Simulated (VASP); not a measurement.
K3Re, 4 atoms in the cell. The structure is cubic, space group Fm-3m (No. 225). The conventional cell has a = 9.118 Å, b = 9.118 Å, c = 9.118 Å, α = 90.00°, β = 90.00°, γ = 90.00°. K (site symmetry -43m) has 10 K at 3.95 to 4.56 Å and 4 Re at 3.95 Å within 5.2 Å. K (site symmetry m-3m) has 8 K at 3.95 Å and 6 Re at 4.56 Å within 5.2 Å. Re (site symmetry m-3m) has 14 K at 3.95 to 4.56 Å within 5.2 Å. 

- Program: VASP 6.6.1
- Task: single point
- Functional: PBE
- Potentials or basis: VASP PAW PBE potentials, release 64 (K_sv, Re)
- Cutoff: 600 eV
- k mesh: 5 × 5 × 5
- Occupations: methfessel-paxton, width 0.15 eV
- Spin: no spin polarisation
- Dipole correction: no
- Further INCAR settings: ALGO = Normal; EDIFF = 1e-06; NBANDS = 25

Potentials or basis: VASP PAW PBE potentials, release 64 (K_sv, Re).

The run is started by

```bash
$ cat potpaw_PBE.64/K_sv/POTCAR potpaw_PBE.64/Re/POTCAR > POTCAR
$ mpirun -np 1 vasp_std > vasp.out
```

Hardware: 1 thread of Intel Xeon 8481C (shared host).

**Question.** Estimate the wall time of this run.

**Answer.** Wall time 79 s on 1 thread of Intel Xeon 8481C, with other jobs on the host, peak memory 0.41 GiB. Counts: scf iterations 13, k points 10.
